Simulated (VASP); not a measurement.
Wanted: the native input for a VASP 6.6.1 run.

```
Task                   : relaxation of cell and atoms
Functional             : PBE
Potentials or basis    : VASP PAW PBE potentials, release 64 (C)
Cutoff                 : 600 eV
k mesh                 : 14 × 14 × 14
Occupations            : gaussian, width 0.02 eV
Spin                   : no spin polarisation
Dipole correction      : no
Further INCAR settings : ALGO = Normal; EDIFF = 1e-07; IBRION = 2; EDIFFG = -0.01; NSW = 100; ISIF = 3
```

The structure of C lies in POSCAR:

```
C
1.0
    0.0000000000      2.1347058018      3.9767958140
    1.2340760952      0.0000000000      3.9767958140
    1.2340760952      2.1347058018      0.0000000000
C
2
Direct
    0.1665633841      0.8334366159      0.1665633841
    0.8334366159      0.1665633841      0.8334366159
```

The cell was generated, and may not be a known phase.

These files were run (other wordings do the same):

INCAR

```
  ALGO = Normal
  EDIFF = 1E-7
  EDIFFG = -0.01
  ENCUT = 600
  GGA = PE
  IBRION = 2
  ISIF = 3
  ISMEAR = 0
  LASPH = T
  LCHARG = F
  LREAL = F
  LWAVE = F
  NELM = 80
  NSW = 100
  PREC = Accurate
  SIGMA = 0.02
```

KPOINTS

```
k-points
0
Gamma
  14 14 14
```

Potentials or basis: VASP PAW PBE potentials, release 64 (C).

Command:

```bash
$ cat potpaw_PBE.64/C/POTCAR > POTCAR
$ mpirun -np 1 vasp_std > vasp.out
```

It gave:

```
Relaxed volume                        : 10.48 Å³/atom
Relaxed cell                          : a = 4.515 Å, b = 4.164 Å, c = 2.467 Å, α = 81.48°, β = 65.81°, γ = 32.71°
Space group after relaxing (to 0.1 Å) : Fmmm (No. 69)
Energy gained by relaxing             : 0.0 meV/atom
Ionic steps                           : 5
Pressure after relaxing               : 0.0 GPa
```

Caveat: this functional lacks dispersion, which binds layers or chains, so the pressure and a relaxed spacing across them are unreliable.

Wall time 2.3 min on 1 thread of Intel(R) Xeon(R) Platinum 8488C (Sapphire Rapids), with other jobs on the host, peak memory 0.2 GiB.
